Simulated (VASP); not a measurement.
Input of a VASP 6.6.1 run:

Contents of INCAR:

```
  ALGO = Normal
  EDIFF = 1E-6
  EDIFFG = -0.01
  ENCUT = 600
  GGA = PE
  IBRION = 2
  ISIF = 3
  ISMEAR = 0
  LASPH = True
  LCHARG = False
  LREAL = False
  LWAVE = False
  NELM = 80
  NSW = 100
  PREC = Accurate
  SIGMA = 0.1
```

KPOINTS

```
k-points
0
Gamma
  12 12 16
```

The input POSCAR:

```
Se
1.0
    5.6037747095      0.0000000000      0.0000000000
   -2.8018873548      4.8530112555      0.0000000000
    0.0000000000      0.0000000000      2.8612195463
Se
3
Direct
    0.5000000000      0.0000000000      0.5000000000
    0.0000000000      0.5000000000      0.5000000000
    0.5000000000      0.5000000000      0.5000000000
```

Potentials or basis: VASP PAW PBE potentials, release 64 (Se).

The run is started by

```console
$ cat potpaw_PBE.64/Se/POTCAR > POTCAR
$ mpirun -np 1 vasp_std > vasp.out
```

Question: What does it give for the band gap on the k mesh?

Answer: Zero (bands 9 and 10 overlap by 4.01 eV).

Question: Estimate the relaxed cell.

Answer: a = 5.636 Å, b = 5.636 Å, c = 2.824 Å, α = 90.00°, β = 90.00°, γ = 120.00°.

Question: Estimate the relaxed volume.

Answer: 25.90 Å³/atom.

Step by step:
| step | energy change (eV) | largest force (eV/Å) | pressure (GPa) | volume (Å³) |
| --- | --- | --- | --- | --- |
| 1 | 0.0000 | 0.0000 | -0.12 | 77.81 |
| 2 | -0.0007 | 0.0000 | 0.05 | 77.59 |
| 3 | -0.0010 | 0.0000 | 0.23 | 77.37 |
| 4 | -0.0014 | 0.0000 | 0.10 | 77.54 |
| 5 | -0.0016 | 0.0000 | -0.13 | 77.86 |
| 6 | -0.0016 | 0.0000 | -0.08 | 77.78 |
| 7 | -0.0016 | 0.0000 | -0.06 | 77.75 |
| 8 | -0.0016 | 0.0000 | -0.01 | 77.70 |

Time and hardware: the PBE cell relaxation behind this (3 atoms in its input) took 4.5 min on one MPI rank of Intel Xeon 6975P-C (Granite Rapids). The host was shared with other jobs.
